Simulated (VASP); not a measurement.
A run of VASP 6.6.1 is set up as follows.

The input INCAR:

```
SYSTEM = BaS
PREC = Accurate
ENCUT = 500
EDIFF = 1E-6
ISMEAR = 0
SIGMA = 0.02
LREAL = .FALSE.
LASPH = .TRUE.
NELM = 120
ALGO = Normal
ISIF = 2
LWAVE = .FALSE.
LCHARG = .FALSE.
GGA = PE
NBANDS = 24
GGA_COMPAT = .FALSE.
```

KPOINTS

```
Automatic mesh
0
G
  6 6 4
  0 0 0
```

File POSCAR:

```
BaS
1.0
    4.5462680728      0.0000000000      0.0000000000
    0.0000000000      4.5462680728      0.0000000000
    0.0000000000      0.0000000000      6.4293939977
Ba S
2 2
Direct
    0.0000000000      0.0000000000      0.0000000000
    0.5000000000      0.5000000000      0.5000000000
    0.5000000000      0.5000000000      0.0000000000
    0.0000000000      0.0000000000      0.5000000000
```

Potentials or basis: VASP PAW PBE potentials, release 64 (Ba_sv, S).

Launch:

```sh
$ cat potpaw_PBE.64/Ba_sv/POTCAR potpaw_PBE.64/S/POTCAR > POTCAR
$ mpirun -np 1 vasp_std > vasp.out
```

Question: Estimate the pressure.

Answer: 0.5 GPa.

Question: Predict the band gap on the k mesh.

Answer: 2.14 eV.

Caveat: spin-orbit coupling is left out, which moves the levels of the heavy elements. A k mesh can miss the band edges.

Time and hardware: the PBE single point behind this (4 atoms in its input) needed 47 s on one MPI rank of Intel Xeon Platinum 8488C (Sapphire Rapids). The host was shared with other jobs, which can slow a run.
